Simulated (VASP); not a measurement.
# Na (P3_121) in VASP: single point with PBEsol

Aim: the single point of Na with PBEsol.

All numbers are computed with VASP 6.6.1; they aren't measurements. Logs are shortened: lines on timing, memory, paths and dates and some standing lists are left out, and cuts for length are marked.

**1. The cell of the first run**

Symmetry: P3_121, No. 152, trigonal system. The conventional cell has a = 4.864 Å, b = 4.864 Å, c = 5.518 Å, α = 90.00°, β = 90.00°, γ = 120.00°. Na (site symmetry 2) has 2 Na at 2.64 Å within 3.5 Å.

**2. Single point, PBEsol**

INCAR reads:

```
SYSTEM = Na
ALGO = Normal
EDIFF = 1E-6
ENCUT = 500
GGA = PS
GGA_COMPAT = .FALSE.
ISIF = 2
ISMEAR = 0
LASPH = .TRUE.
LCHARG = .FALSE.
LREAL = .FALSE.
LWAVE = .FALSE.
NBANDS = 18
NELM = 120
PREC = Accurate
SIGMA = 0.1
```

KPOINTS reads:

```
k-points
0
G
  6 6 4
  0 0 0
```

POSCAR reads:

```
Na
1.0
    4.8635901955      0.0000000000      0.0000000000
   -2.4317950978      4.2119926630      0.0000000000
    0.0000000000      0.0000000000      5.5179058849
Na
3
Direct
    0.2254000000      0.0000000000      0.3333333333
    0.0000000000      0.2254000000      0.6666666667
    0.7746000000      0.7746000000      0.0000000000
```

Potentials or basis: VASP PAW PBE potentials, release 64 (Na_pv).

Run with:

```
> cat potpaw_PBE.64/Na_pv/POTCAR > POTCAR
> mpirun -np 1 vasp_std > vasp.out
```

OUTCAR:

```text
SYSTEM = Na
   EDIFF = 1E-6
   ENCUT = 500
   GGA = PS
   ISIF = 2
   ISMEAR = 0
   LASPH = .TRUE.
   LREAL = .FALSE.
   NELM = 120
   PREC = Accurate

 ion  position               nearest neighbor table
   1  0.225  0.000  0.333-   3 2.64   2 2.64
   2  0.000  0.225  0.667-   3 2.64   1 2.64
   3  0.775  0.775  0.000-   1 2.64   2 2.64

  LATTYP: Found a hexagonal cell.
 ALAT       =     4.8635901955
 C/A-ratio  =     1.1345334749

  Lattice vectors:

 A1 = (   4.8635901955,   0.0000000000,   0.0000000000)
 A2 = (  -2.4317950978,   4.2119926630,   0.0000000000)
 A3 = (   0.0000000000,   0.0000000000,   5.5179058849)

Analysis of symmetry for initial positions (statically):
=====================================================================
 Subroutine PRICEL returns:
 Original cell was already a primitive cell.

 Routine SETGRP: Setting up the symmetry group for a
 hexagonal supercell.

 Subroutine GETGRP returns: Found  6 space group operations
 (whereof  2 operations were pure point group operations)
 out of a pool of 24 trial point group operations.

The static configuration has the point symmetry C_2 .
 The point group associated with its full space group is D_3 .

Analysis of symmetry for dynamics (positions and initial velocities):
=====================================================================
 Subroutine PRICEL returns:
 Original cell was already a primitive cell.

 Routine SETGRP: Setting up the symmetry group for a
 hexagonal supercell.

 Subroutine GETGRP returns: Found  6 space group operations
 (whereof  2 operations were pure point group operations)
 out of a pool of 24 trial point group operations.

The dynamic configuration has the point symmetry C_2 .
 The point group associated with its full space group is D_3 .

 Subroutine INISYM returns: Found  6 space group operations
 (whereof  2 operations are pure point group operations),
 and found     1 'primitive' translations

----------------------------------------------------------------------------------------

                                     Primitive cell

  volume of cell :     113.0365

  direct lattice vectors                    reciprocal lattice vectors
     4.863590195  0.000000000  0.000000000     0.205609428  0.118708659  0.000000000
    -2.431795098  4.211992663  0.000000000     0.000000000  0.237417318  0.000000000
     0.000000000  0.000000000  5.517905885     0.000000000  0.000000000  0.181228173

  length of vectors
     4.863590195  4.863590196  5.517905885     0.237417318  0.237417318  0.181228173

  position of ions in fractional coordinates (direct lattice)
     0.225400000  0.000000000  0.333333333
     0.000000000  0.225400000  0.666666667
     0.774600000  0.774600000  0.000000000

  ion indices of the primitive-cell ions
   primitive index   ion index
                 1           1
                 2           2
                 3           3

----------------------------------------------------------------------------------------

 KPOINTS: k-points

Automatic generation of k-mesh.
 Grid dimensions read from file:
 generate k-points for:    6    6    4

 Generating k-lattice:

  Cartesian coordinates                     Fractional coordinates (reciprocal lattice)
     0.034268238  0.019784776  0.000000000     0.166666667  0.000000000  0.000000000
     0.000000000  0.039569553  0.000000000     0.000000000  0.166666667  0.000000000
     0.000000000  0.000000000  0.045307043     0.000000000  0.000000000  0.250000000

  Length of vectors
     0.039569553  0.039569553  0.045307043

  Shift w.r.t. Gamma in fractional coordinates (k-lattice)
     0.000000000  0.000000000  0.000000000

 Subroutine IBZKPT returns following result:
 ===========================================

 Found     24 irreducible k-points:

 Following reciprocal coordinates:
            Coordinates               Weight
  0.000000  0.000000  0.000000      1.000000
  0.166667  0.000000  0.000000      6.000000
  0.333333  0.000000  0.000000      6.000000
  0.500000  0.000000  0.000000      3.000000
  0.166667  0.166667  0.000000      6.000000
  0.333333  0.166667  0.000000     12.000000
[... 16 lines left out ...]
  0.333333  0.166667  0.500000     12.000000
  0.333333  0.333333  0.500000      2.000000
   k-points           NKPTS =     24   k-points in BZ     NKDIM =     24   number of bands    NBANDS=     18
   number of dos      NEDOS =    301   number of ions     NIONS =      3
   total plane-waves  NPLWV =  51840
   dimension x,y,z NGX =    36 NGY =   36 NGZ =   40
   dimension x,y,z NGXF=    72 NGYF=   72 NGZF=   80
   ions per type =               3
   NGX,Y,Z   is equivalent  to a cutoff of  12.31, 12.31, 12.05 a.u.
   NGXF,Y,Z  is equivalent  to a cutoff of  24.61, 24.61, 24.10 a.u.
 SYSTEM =  Na
   PREC   = accura    normal or accurate (medium, high low for compatibility)
   ISTART =      0    job   : 0-new  1-cont  2-samecut
   ICHARG =      2    charge: 1-file 2-atom 10-const
   ISPIN  =      1    spin polarized calculation?
   LNONCOLLINEAR =      F non collinear calculations
   LSORBIT =      F    spin-orbit coupling
   LASPH  =      T    aspherical Exc in radial PAW
   ENCUT  =  500.0 eV  36.75 Ry    6.06 a.u.   8.87  8.87 10.06*2*pi/ulx,y,z
   NELM   =    120;   NELMIN=  2; NELMDL= -5     # of ELM steps
   EDIFF  = 0.1E-05   stopping-criterion for ELM
   LREAL  =      F    real-space projection
   EDIFFG = 0.1E-04   stopping-criterion for IOM
   NSW    =      0    number of steps for IOM
   IBRION =     -1    ionic relax: 0-MD 1-quasi-New 2-CG
   NFREE  =      0    steps in history (QN), initial steepest desc. (CG)
   ISIF   =      2    stress and relaxation
   ISYM   =      2    0-nonsym 1-usesym 2-fastsym
   POTIM  = 0.5000    time-step for ionic-motion
   TEBEG  =    0.0;   TEEND  =   0.0 temperature during run
   PSTRESS=    0.0 pullay stress
   NELECT =      21.0000    total number of electrons
   NUPDOWN=      -1.0000    fix difference up-down
   EMIN   =  10.00;   EMAX   =-10.00  energy-range for DOS
   EFERMI =   0.00;   METHOD = LEGACY
   ISMEAR =     0;   SIGMA  =   0.10  broadening in eV -4-tet -1-fermi 0-gaus
   EFERMI_NEDOS =   21; number of points for ismear=-14 and -15
   IALGO  =     38    algorithm
   IMIX   =      4    mixing-type and parameters
     AMIX     =   0.40;   BMIX     =  1.00
     AMIX_MAG =   1.60;   BMIX_MAG =  1.00
  volume/ion in A,a.u.               =      37.68       254.27
  Fermi-wavevector in a.u.,A,eV,Ry     =   0.934132  1.765254 11.872482  0.872603
  Thomas-Fermi vector in A             =   2.060905
   LORBIT       =      0    0 simple, 1 ext, 2 COOP (PROOUT), +10 PAW based schemes
   GGA     = PS    functional components
   LHFCALC =     F    Hartree Fock is set to
   AEXX    =    0.0000 exact exchange contribution
   IVDW    =     0    specifies the selected vdW correction
   LEPSILON=     F    determine dielectric tensor
   LRPA    =     F    only Hartree local field effects (RPA)
 non-spin polarized calculation
 Gauss-broadening in eV      SIGMA  =   0.10
  energy-cutoff  :      500.00
  volume of cell :      113.04
 maximum number of plane-waves:      2910
   NGX = 17   NGY = 17   NGZ = 21

 number of electron      20.9999989 magnetization

 Free energy of the ion-electron system (eV)
  ---------------------------------------------------
  ext. energy  EPLUGINS =         0.00000000
  ---------------------------------------------------
  free energy    TOTEN  =        -3.06157860 eV

  energy without entropy =       -3.05514102  energy(sigma->0) =       -3.05835981

 E-fermi :   0.2963     XC(G=0):  -6.4261

 val. band max:        0.2832560683   @ k =   0.5000   0.0000   0.5000
 cond. band min:       0.3340908369   @ k =   0.3333   0.3333   0.2500
 fundamental gap:      0.0508347686
 Fermi energy:         0.2962914440

 k-point     1 :       0.0000    0.0000    0.0000
  band No.  band energies     occupation
      1     -25.1667      2.00000
      2     -25.1667      2.00000
      3     -25.1064      2.00000
      4     -24.9898      2.00000
      5     -24.9898      2.00000
      6     -24.9751      2.00000
[... 10 lines left out ...]
     17       5.8645      0.00000
     18       5.8645      0.00000

 k-point     2 :       0.1667    0.0000    0.0000
  band No.  band energies     occupation
      1     -25.1672      2.00000
      2     -25.1670      2.00000
      3     -25.1061      2.00000
      4     -24.9916      2.00000
      5     -24.9904      2.00000
      6     -24.9757      2.00000
[... 10 lines left out ...]
     17       6.8733      0.00000
     18       7.3610      0.00000

 k-point     3 :       0.3333    0.0000    0.0000
  band No.  band energies     occupation
      1     -25.1683      2.00000
      2     -25.1677      2.00000
      3     -25.1053      2.00000
      4     -24.9957      2.00000
      5     -24.9916      2.00000
      6     -24.9769      2.00000
[... 10 lines left out ...]
     17       5.6524      0.00000
     18       7.8408      0.00000

 k-point     4 :       0.5000    0.0000    0.0000
  band No.  band energies     occupation
      1     -25.1688      2.00000
      2     -25.1681      2.00000
      3     -25.1049      2.00000
      4     -24.9980      2.00000
      5     -24.9921      2.00000
      6     -24.9775      2.00000
[... 375 lines left out ...]
      4     -24.9821      2.00000
      5     -24.9796      2.00000
      6     -24.9783      2.00000
[... 10 lines left out ...]
     17       6.9497      0.00000
     18       7.1161      0.00000

 k-point    23 :       0.3333    0.1667    0.5000
  band No.  band energies     occupation
      1     -25.1874      2.00000
      2     -25.1321      2.00000
      3     -25.1318      2.00000
      4     -24.9818      2.00000
      5     -24.9792      2.00000
      6     -24.9784      2.00000
[... 10 lines left out ...]
     17       6.7177      0.00000
     18       8.7662      0.00000

 k-point    24 :       0.3333    0.3333    0.5000
  band No.  band energies     occupation
      1     -25.1877      2.00000
      2     -25.1324      2.00000
      3     -25.1324      2.00000
      4     -24.9815      2.00000
      5     -24.9785      2.00000
      6     -24.9785      2.00000
[... 10 lines left out ...]
     17       8.7382      0.00000
     18       8.7598      0.00000

------------------------ aborting loop because EDIFF is reached ----------------------------------------

  FORCE on cell =-STRESS in cart. coord.  units (eV):
  Direction    XX          YY          ZZ          XY          YZ          ZX
  --------------------------------------------------------------------------------------
  -------------------------------------------------------------------------------------
  Total        0.4808521      0.4808521      2.1279443     -0.0000000      0.0000000     -0.0000000
  in kB        6.8155867      6.8155867     30.1614322     -0.0000000      0.0000000     -0.0000000
  external PRESSURE =      14.5975352 kB  Pullay stress =       0.0000000 kB

 VOLUME and BASIS-vectors are now :
 -----------------------------------------------------------------------------
  energy-cutoff  :      500.00
  volume of cell :      113.04
      direct lattice vectors                 reciprocal lattice vectors
     4.863590195  0.000000000  0.000000000     0.205609428  0.118708659  0.000000000
    -2.431795098  4.211992663  0.000000000     0.000000000  0.237417318  0.000000000
     0.000000000  0.000000000  5.517905885     0.000000000  0.000000000  0.181228173

 POSITION                                       TOTAL-FORCE (eV/Angst)
 -----------------------------------------------------------------------------------
      1.09625      0.00000      1.83930         1.085285     -0.000000      0.000000
     -0.54813      0.94938      3.67860        -0.542643      0.939885     -0.000000
      1.88367      3.26261      0.00000        -0.542643     -0.939885     -0.000000
 -----------------------------------------------------------------------------------
    total drift:                               -0.000006     -0.000011     -0.000000

  FREE ENERGIE OF THE ION-ELECTRON SYSTEM (eV)
  ---------------------------------------------------
  free  energy   TOTEN  =        -3.0615785977 eV

  energy  without entropy=       -3.0551410208  energy(sigma->0) =       -3.05835981
```

Wall time 24 s (1 thread of Intel Xeon 8481C, shared host); peak memory 0.22 GiB.

What came out:

| Item | Value |
| --- | --- |
| Free energy | -3.0616 eV |
| Pressure | 1.5 GPa |
| Largest force | 1.085 eV/Å |
| Band gap on the k mesh | zero (an odd number of electrons rules out a gap without spin polarisation) |

Forces on the atoms (eV/Å):
```
Na   1.085  0.000  0.000
Na  -0.543  0.940  0.000
Na  -0.543 -0.940  0.000
```

Stress tensor (GPa, compression positive):
```
0.68 0.00 0.00
0.00 0.68 0.00
0.00 0.00 3.02
```

Caveat: the PAW data sets were made with another functional, which shifts forces and pressure a little.

The gap in the log of VASP goes by the Fermi energy; the results here count the filled bands.